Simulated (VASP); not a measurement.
# Tc (I4/mmm) in VASP: electric field gradients with PBE

Aim: the electric field gradients of Tc with PBE.

Everything below comes from runs of VASP 6.6.1. Logs are shortened: lines on timing, memory, paths and dates and some standing lists are left out, and cuts for length are marked.

## (1) The cell of the first run

It takes space group I4/mmm (No. 139, tetragonal). Conventional cell: a = 2.772 Å, b = 2.772 Å, c = 3.861 Å, α = 90.00°, β = 90.00°, γ = 90.00°. Within 3.6 Å of Tc (site symmetry 4/mmm) lie 12 Tc at 2.75 to 2.77 Å.

## (2) Electric field gradients, PBE (z stretched by -1 % at fixed volume)

INCAR

```
SYSTEM = Tc
PREC = Accurate
ENCUT = 400
EDIFF = 1E-8
ISMEAR = -1
SIGMA = 0.05
LREAL = .FALSE.
LASPH = .TRUE.
NELM = 120
ALGO = Normal
ISIF = 2
LWAVE = .FALSE.
LCHARG = .FALSE.
GGA = PE
LEFG = .TRUE.
NBANDS = 12
GGA_COMPAT = .FALSE.
```

KPOINTS

```
Automatic mesh
0
G
  14 14 14
  0 0 0
```

POSCAR

```
Tc
1.0
    0.0000000000      1.9598237398      1.9305000000
    1.9598237398      0.0000000000      1.9305000000
    1.9598237398      1.9598237398      0.0000000000
Tc
1
Direct
    0.0000000000      0.0000000000      0.0000000000
```

Potentials or basis: VASP PAW PBE potentials, release 64 (Tc_pv).

On the command line:

```console
$ cat potpaw_PBE.64/Tc_pv/POTCAR > POTCAR
$ mpirun -np 1 vasp_std > vasp.out
```

OUTCAR:

```text
SYSTEM = Tc
   PREC = Accurate
   ENCUT = 400
   EDIFF = 1E-8
   ISMEAR = -1
   LREAL = .FALSE.
   LASPH = .TRUE.
   NELM = 120
   ISIF = 2
   GGA = PE

 ion  position               nearest neighbor table
   1  0.000  0.000  0.000-

  LATTYP: Found a body centered tetragonal cell.
 ALAT       =     2.7716093127
 C/A-ratio  =     1.3930534806

  Lattice vectors:

 A1 = (   0.0000000000,  -1.9598237398,  -1.9305000000)
 A2 = (   0.0000000000,   1.9598237398,  -1.9305000000)
 A3 = (   1.9598237398,   0.0000000000,   1.9305000000)

Analysis of symmetry for initial positions (statically):
=====================================================================
 Subroutine PRICEL returns:
 Original cell was already a primitive cell.

 Routine SETGRP: Setting up the symmetry group for a
 body centered tetragonal supercell.

 Subroutine GETGRP returns: Found 16 space group operations
 (whereof 16 operations were pure point group operations)
 out of a pool of 16 trial point group operations.

The static configuration has the point symmetry D_4h.

Analysis of symmetry for dynamics (positions and initial velocities):
=====================================================================
 Subroutine PRICEL returns:
 Original cell was already a primitive cell.

 Routine SETGRP: Setting up the symmetry group for a
 body centered tetragonal supercell.

 Subroutine GETGRP returns: Found 16 space group operations
 (whereof 16 operations were pure point group operations)
 out of a pool of 16 trial point group operations.

The dynamic configuration has the point symmetry D_4h.

 Subroutine INISYM returns: Found 16 space group operations
 (whereof 16 operations are pure point group operations),
 and found     1 'primitive' translations

----------------------------------------------------------------------------------------

                                     Primitive cell

  volume of cell :      14.8298

  direct lattice vectors                    reciprocal lattice vectors
     0.000000000  1.959823740  1.930500000    -0.255124984  0.255124984  0.259000259
     1.959823740  0.000000000  1.930500000     0.255124984 -0.255124984  0.259000259
     1.959823740  1.959823740  0.000000000     0.255124984  0.255124984 -0.259000259

  length of vectors
     2.750952443  2.750952443  2.771609313     0.444138097  0.444138097  0.444138097

  position of ions in fractional coordinates (direct lattice)
     0.000000000  0.000000000  0.000000000

  ion indices of the primitive-cell ions
   primitive index   ion index
                 1           1

----------------------------------------------------------------------------------------

 KPOINTS: Automatic mesh

Automatic generation of k-mesh.
 Grid dimensions read from file:
 generate k-points for:   14   14   14

 Generating k-lattice:

  Cartesian coordinates                     Fractional coordinates (reciprocal lattice)
    -0.018223213  0.018223213  0.018500019     0.071428571 -0.000000000  0.000000000
     0.018223213 -0.018223213  0.018500019    -0.000000000  0.071428571  0.000000000
     0.018223213  0.018223213 -0.018500019     0.000000000  0.000000000  0.071428571

  Length of vectors
     0.031724150  0.031724150  0.031724150

  Shift w.r.t. Gamma in fractional coordinates (k-lattice)
     0.000000000  0.000000000  0.000000000

 Subroutine IBZKPT returns following result:
 ===========================================

 Found    244 irreducible k-points:

 Following reciprocal coordinates:
            Coordinates               Weight
  0.000000  0.000000  0.000000      1.000000
  0.071429  0.000000  0.000000      8.000000
  0.142857 -0.000000  0.000000      8.000000
  0.214286  0.000000  0.000000      8.000000
  0.285714  0.000000  0.000000      8.000000
  0.357143  0.000000  0.000000      8.000000
[... 16 lines left out ...]
  0.214286  0.142857  0.000000      8.000000
  0.285714  0.142857  0.000000      8.000000
 [... further k-points ...]
   k-points           NKPTS =    244   k-points in BZ     NKDIM =    244   number of bands    NBANDS=     12
   number of dos      NEDOS =    301   number of ions     NIONS =      1
   total plane-waves  NPLWV =   5832
   dimension x,y,z NGX =    18 NGY =   18 NGZ =   18
   dimension x,y,z NGXF=    36 NGYF=   36 NGZF=   36
   ions per type =               1
   NGX,Y,Z   is equivalent  to a cutoff of  10.88, 10.88, 10.80 a.u.
   NGXF,Y,Z  is equivalent  to a cutoff of  21.76, 21.76, 21.59 a.u.
 SYSTEM =  Tc
   PREC   = accura    normal or accurate (medium, high low for compatibility)
   ISTART =      0    job   : 0-new  1-cont  2-samecut
   ICHARG =      2    charge: 1-file 2-atom 10-const
   ISPIN  =      1    spin polarized calculation?
   LNONCOLLINEAR =      F non collinear calculations
   LSORBIT =      F    spin-orbit coupling
   LASPH  =      T    aspherical Exc in radial PAW
   ENCUT  =  400.0 eV  29.40 Ry    5.42 a.u.   4.49  4.49  4.52*2*pi/ulx,y,z
   NELM   =    120;   NELMIN=  2; NELMDL= -5     # of ELM steps
   EDIFF  = 0.1E-07   stopping-criterion for ELM
   LREAL  =      F    real-space projection
   EDIFFG = 0.1E-06   stopping-criterion for IOM
   NSW    =      0    number of steps for IOM
   IBRION =     -1    ionic relax: 0-MD 1-quasi-New 2-CG
   NFREE  =      0    steps in history (QN), initial steepest desc. (CG)
   ISIF   =      2    stress and relaxation
   ISYM   =      2    0-nonsym 1-usesym 2-fastsym
   POTIM  = 0.5000    time-step for ionic-motion
   TEBEG  =    0.0;   TEEND  =   0.0 temperature during run
   PSTRESS=    0.0 pullay stress
   NELECT =      13.0000    total number of electrons
   NUPDOWN=      -1.0000    fix difference up-down
   EMIN   =  10.00;   EMAX   =-10.00  energy-range for DOS
   EFERMI =   0.00;   METHOD = LEGACY
   ISMEAR =    -1;   SIGMA  =   0.05  broadening in eV -4-tet -1-fermi 0-gaus
   EFERMI_NEDOS =   21; number of points for ismear=-14 and -15
   IALGO  =     38    algorithm
   IMIX   =      4    mixing-type and parameters
     AMIX     =   0.40;   BMIX     =  1.00
     AMIX_MAG =   1.60;   BMIX_MAG =  1.00
  volume/ion in A,a.u.               =      14.83       100.08
  Fermi-wavevector in a.u.,A,eV,Ry     =   1.566792  2.960808 33.400086  2.454837
  Thomas-Fermi vector in A             =   2.669068
   LORBIT       =      0    0 simple, 1 ext, 2 COOP (PROOUT), +10 PAW based schemes
   GGA     = PE    functional components
   LHFCALC =     F    Hartree Fock is set to
   AEXX    =    0.0000 exact exchange contribution
   IVDW    =     0    specifies the selected vdW correction
   LEPSILON=     F    determine dielectric tensor
   LRPA    =     F    only Hartree local field effects (RPA)
 non-spin polarized calculation
  energy-cutoff  :      400.00
  volume of cell :       14.83
 maximum number of plane-waves:       290
 NGX is ok and might be reduce to    18

 number of electron      13.0000002 magnetization

 Free energy of the ion-electron system (eV)
  ---------------------------------------------------
  ext. energy  EPLUGINS =         0.00000000
  ---------------------------------------------------
  free energy    TOTEN  =       -10.28108744 eV

  energy without entropy =      -10.27249132  energy(sigma->0) =      -10.27678938

 E-fermi :  12.1971     XC(G=0): -13.5918

 val. band max:       12.1848995428   @ k =  -0.4286   0.1429   0.2857
 cond. band min:      12.2158145615   @ k =  -0.2143   0.1429   0.0000
 fundamental gap:      0.0309150187
 Fermi energy:        12.1971185333

 k-point     1 :       0.0000    0.0000    0.0000
  band No.  band energies     occupation
      1     -26.1664      2.00000
      2     -26.1664      2.00000
      3     -26.1587      2.00000
      4       4.8825      2.00000
      5      10.4611      2.00000
      6      10.4611      2.00000
      7      10.6422      2.00000
      8      12.9016      0.00000
      9      13.1314      0.00000
     10      26.2696      0.00000
     11      31.5272      0.00000
     12      31.5272      0.00000

 k-point     2 :       0.0714    0.0000    0.0000
  band No.  band energies     occupation
      1     -26.2233      2.00000
      2     -26.1744      2.00000
      3     -26.1686      2.00000
      4       5.0926      2.00000
      5      10.3783      2.00000
      6      10.5514      2.00000
      7      10.6937      2.00000
      8      12.8440      0.00000
      9      13.0628      0.00000
     10      26.6434      0.00000
     11      30.7420      0.00000
     12      31.8827      0.00000
[... 316 lines left out ...]
 k-point    24 :       0.2857    0.1429    0.0000
  band No.  band energies     occupation
      1     -26.7447      2.00000
      2     -26.3297      2.00000
      3     -26.3062      2.00000
      4       7.2288      2.00000
      5       9.2425      2.00000
      6      10.8958      2.00000
      7      11.4697      2.00000
      8      12.8995      0.00000
      9      13.8461      0.00000
     10      27.6618      0.00000
     11      29.8615      0.00000
     12      32.4461      0.00000

 [... further k-points ...]
[... 5 lines left out ...]
  --------------------------------------------------------------------------------------
  -------------------------------------------------------------------------------------
  Total       -0.8280231     -0.8280231     -0.5399304      0.0000000      0.0000000      0.0000000
  in kB      -89.4580075    -89.4580075    -58.3330326      0.0000000      0.0000000      0.0000000
  external PRESSURE =     -79.0830159 kB  Pullay stress =       0.0000000 kB

 VOLUME and BASIS-vectors are now :
 -----------------------------------------------------------------------------
  energy-cutoff  :      400.00
  volume of cell :       14.83
      direct lattice vectors                 reciprocal lattice vectors
     0.000000000  1.959823740  1.930500000    -0.255124984  0.255124984  0.259000259
     1.959823740  0.000000000  1.930500000     0.255124984 -0.255124984  0.259000259
     1.959823740  1.959823740  0.000000000     0.255124984  0.255124984 -0.259000259

 POSITION                                       TOTAL-FORCE (eV/Angst)
 -----------------------------------------------------------------------------------
      0.00000      0.00000      0.00000         0.000000      0.000000      0.000000
 -----------------------------------------------------------------------------------
    total drift:                                0.000000      0.000000      0.000000

  FREE ENERGIE OF THE ION-ELECTRON SYSTEM (eV)
  ---------------------------------------------------
  free  energy   TOTEN  =       -10.2810874445 eV

  energy  without entropy=      -10.2724913157  energy(sigma->0) =      -10.27678938

 Electric field gradients (V/A^2)
---------------------------------------------------------------------
 ion       V_xx      V_yy      V_zz      V_xy      V_xz      V_yz
---------------------------------------------------------------------
   1      -0.511    -0.511     1.022    -0.001    -0.000    -0.000
---------------------------------------------------------------------

 Electric field gradients after diagonalization (V/A^2)
 (convention: |V_zz| > |V_xx| > |V_yy|)
----------------------------------------------------------------------
 ion       V_xx      V_yy      V_zz     asymmetry (V_yy - V_xx)/ V_zz
----------------------------------------------------------------------
   1      -0.512    -0.511     1.022       0.001
----------------------------------------------------------------------

           NMR quadrupolar parameters

 Cq : quadrupolar parameter    Cq=e*Q*V_zz/h
 eta: asymmetry parameters     (V_yy - V_xx)/ V_zz
 Q  : nuclear electric quadrupole moment in mb (millibarn)
----------------------------------------------------------------------
 ion       Cq(MHz)       eta       Q (mb)
----------------------------------------------------------------------
   1       0.002       0.001       1.000
----------------------------------------------------------------------
```

Run time: 24 s. Hardware: 1 thread of AMD EPYC 7R13 (Zen 3), shared host; peak memory 0.11 GiB.

Results:

```
Free energy                             : -10.2811 eV
Pressure                                : -7.9 GPa
Band gap on the k mesh                  : zero (an odd number of electrons rules out a gap without spin polarisation)
Largest electric field gradient by atom : Tc +1.0 V/Å²
```

Stress tensor (GPa, compression positive):
```
-8.95  0.00  0.00
 0.00 -8.95  0.00
 0.00  0.00 -5.83
```

Electric field gradients, principal values (V/Å²):
```
atom   least  middle  greatest (by size)
1 Tc  -0.511  -0.512               1.022
```

Caveat: the cell stands under tension; without QUAD_EFG the Cq values of the log hold for a quadrupole moment of 1 mb, not for the nuclei.

The gap in the log of VASP goes by the Fermi energy; the results here count the filled bands.